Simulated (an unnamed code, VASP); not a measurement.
# Two plane-wave programs on Mg3Cl

Contents of INCAR:

```
  PREC = Accurate
  ENCUT = 600
  EDIFF = 1E-6
  ISMEAR = 0
  SIGMA = 0.1
  LREAL = False
  LASPH = True
  NELM = 100
  ALGO = Normal
  ISIF = 3
  LWAVE = False
  LCHARG = False
  GGA = PE
  IBRION = 2
  NSW = 90
  EDIFFG = -0.04
```

Contents of KPOINTS:

```
Automatic mesh
0
Gamma
  4 4 4
```

The input POSCAR:

```
Mg3Cl
1.0
    4.3088979439      0.0000000000      0.0000000000
    0.0000000000      4.3088979439      0.0000000000
    0.0000000000      0.0000000000      4.3088979439
Mg Cl
3 1
Direct
    0.0000000000      0.5000000000      0.5000000000
    0.5000000000      0.0000000000      0.5000000000
    0.5000000000      0.5000000000      0.0000000000
    0.0000000000      0.0000000000      0.0000000000
```

Input for the unnamed code:

```yaml
crystal:
  lattice:
    - [4.3088979439, 0.0, 0.0]
    - [0.0, 4.3088979439, 0.0]
    - [0.0, 0.0, 4.3088979439]
  atoms:
    - { symbol: Mg, position: [0.0, 0.5, 0.5] }
    - { symbol: Mg, position: [0.5, 0.0, 0.5] }
    - { symbol: Mg, position: [0.5, 0.5, 0.0] }
    - { symbol: Cl, position: [0.0, 0.0, 0.0] }
basis:
  ecutwfc: 420
kpoints:
  mp_grid: { grid: [4, 4, 4] }
hamiltonian:
  xc: pbe
scf:
  occupations: { method: gaussian, width: 0.1 }
  lower_state_search: "off"
output:
  forces: true
  stress: true
  eigenvalues: true
relax:
  adjacent_minimum: "off"
  f_tol: 0.04
  max_steps: 70
  cell: { stress_tol: 0.4 }
```

Alike in both runs: task relaxation of cell and atoms; functional PBE; k mesh 4 × 4 × 4; occupations gaussian, width 0.1 eV; no spin polarisation.

|  | VASP | unnamed code |
| --- | --- | --- |
| version | VASP 6.6.1 | unnamed code |
| potentials or method | VASP PAW PBE potentials, release 64 (Mg, Cl) | scalar-relativistic, plane waves, PAW |
| plane-wave cutoff (eV) | 600 | 420 |
| valence electrons in the cell | 13 | 37 |

The unnamed code gave:

| Item | Value |
| --- | --- |
| gap on the k mesh at the Fermi level, each at its own relaxed structure (eV) | none |
| relaxed volume (Å³/atom) | 24.97 |
| relaxed length of the cell vector where the two differ most in proportion (Å) | 4.640 |

**Question.** What did VASP give for the same quantities?

**Answer.** gap on the k mesh at the Fermi level, each at its own relaxed structure (eV): none; relaxed volume (Å³/atom): 24.95; relaxed length of the cell vector where the two differ most in proportion (Å): 4.639.

A gap of «none» marks a metal or a gap that the smearing closes. VASP's potentials hold 13 valence electrons a cell and the unnamed code's 37, so a difference there can come from the potentials and not from the codes.

The k mesh is coarse, so the values compare programs but aren't converged. Noted on VASP's run: the volume moved by over 15 %.

Time and hardware:

- unnamed code: 6.9 s of wall time on 1 thread of an Arm Neoverse V1, started by `dft run input.yaml --threads 1 --pin off --max-ram 2560MiB --backend cpu --events-out ev --progress --plain --runs-dir out`.

Each run was timed once on a host shared with other jobs, which can slow it. The unnamed code's time covers its whole relaxation, of 5 steps. The unnamed code was a development build.
